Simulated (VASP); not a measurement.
Input of a VASP 6.6.1 run:

Contents of INCAR:

```
SYSTEM = SbPt
ALGO = Normal ; EDIFF = 1E-6
ENCUT = 500 ; GGA = PE
GGA_COMPAT = .FALSE. ; ISIF = 2
ISMEAR = 0 ; LASPH = .TRUE.
LCHARG = .FALSE. ; LREAL = .FALSE.
LWAVE = .FALSE. ; NBANDS = 14
NELM = 120 ; PREC = Accurate
SIGMA = 0.05
```

File KPOINTS:

```
k-points
0
G
  12 12 12
  0 0 0
```

File POSCAR:

```
SbPt
1.0
    0.0000000000      2.7228305933      2.7228305933
    2.7228305933      0.0000000000      2.7228305933
    2.7228305933      2.7228305933      0.0000000000
Pt Sb
1 1
Direct
    0.5000000000      0.5000000000      0.5000000000
    0.0000000000      0.0000000000      0.0000000000
```

Potentials or basis: VASP PAW PBE potentials, release 64 (Pt, Sb).

Launch:

```sh
$ cat potpaw_PBE.64/Pt/POTCAR potpaw_PBE.64/Sb/POTCAR > POTCAR
$ mpirun -np 1 vasp_std > vasp.out
```

Task: Predict the pressure.

Result: 7.4 GPa.

Task: Predict the band gap on the k mesh.

Result: Zero (an odd number of electrons rules out a gap without spin polarisation).

Caveat: the cell stands under pressure; spin-orbit coupling is left out, which moves the levels of the heavy elements; an odd number of electrons without spin polarisation forces a metal; a magnetic or distorted state may lie lower.

Time and hardware: the PBE single point behind this (2 atoms in its input) needed 57 s on one MPI rank of Intel Xeon 8259CL. The host was shared, so the time is rough.
